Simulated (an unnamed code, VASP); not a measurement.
**Ge in VASP and in the unnamed code**

The input INCAR:

```
  ALGO = Normal
  EDIFF = 1E-6
  EDIFFG = -0.01
  ENCUT = 600
  GGA = PE
  IBRION = 2
  ISIF = 3
  ISMEAR = 0
  LASPH = T
  LCHARG = F
  LREAL = F
  LWAVE = F
  NELM = 60
  NSW = 100
  PREC = Accurate
  SIGMA = 0.1
```

File KPOINTS:

```
k-points
0
Gamma
  24 24 20
```

The input POSCAR:

```
Ge
1.0
    2.8382769918      0.0000000000      0.0000000000
   -1.4191384959      2.4580199779      0.0000000000
    0.0000000000      0.0000000000      2.8277100313
Ge
1
Direct
    0.0000000000      0.0000000000      0.5000000000
```

Input for the unnamed code:

```yaml
crystal:
  lattice:
    - [2.8382769918, 0.0, 0.0]
    - [-1.4191384959, 2.4580199779, 0.0]
    - [0.0, 0.0, 2.8277100313]
  atoms:
    - { symbol: Ge, position: [0.0, 0.0, 0.5] }
basis:
  ecutwfc: 420
kpoints:
  mp_grid: { grid: [24, 24, 20] }
hamiltonian:
  xc: pbe
scf:
  occupations: { method: gaussian, width: 0.1 }
output:
  forces: true
  stress: true
  eigenvalues: true
  write_density: true
  write_potential: true
  elf: true
  volumetric_format: npy
relax:
  adjacent_minimum: "off"
  f_tol: 0.01
  max_steps: 80
  cell: { stress_tol: 0.05 }
```

Alike in both runs: task relaxation of cell and atoms; functional PBE; k mesh 24 × 24 × 20; occupations gaussian, width 0.1 eV; no spin polarisation.

|  | VASP | unnamed code |
| --- | --- | --- |
| version | VASP 6.6.1 | unnamed code |
| potentials or method | VASP PAW PBE potentials, release 64 (Ge_d) | scalar-relativistic, plane waves, PAW |
| plane-wave cutoff (eV) | 600 | 420 |
| valence electrons in the cell | 14 | 14 |

|  | VASP | unnamed code | unnamed code less VASP |
| --- | --- | --- | --- |
| gap on the k mesh at the Fermi level, each at its own relaxed structure (eV) | none | none | - |
| relaxed volume (Å³/atom) | 19.35 | 19.33 | -0.021 |
| relaxed length of the cell vector where the two differ most in proportion (Å) | 2.880 | 2.879 | -0.0012 |

A gap of «none» marks a metal or a gap that the smearing closes.

How long it took:

- unnamed code: 93 s of wall time on 1 thread of an Intel Xeon at 2.5 GHz (Skylake/Cascade Lake), started by `dft run input.yaml --threads 1 --pin off --max-ram 2560MiB --backend cpu --events-out ev --progress --plain --runs-dir out`.

Each run was timed once on a shared host, so it is rough. The unnamed code's time covers its whole relaxation, of 5 steps. The unnamed code was a development build. These times show the scale of the cost.
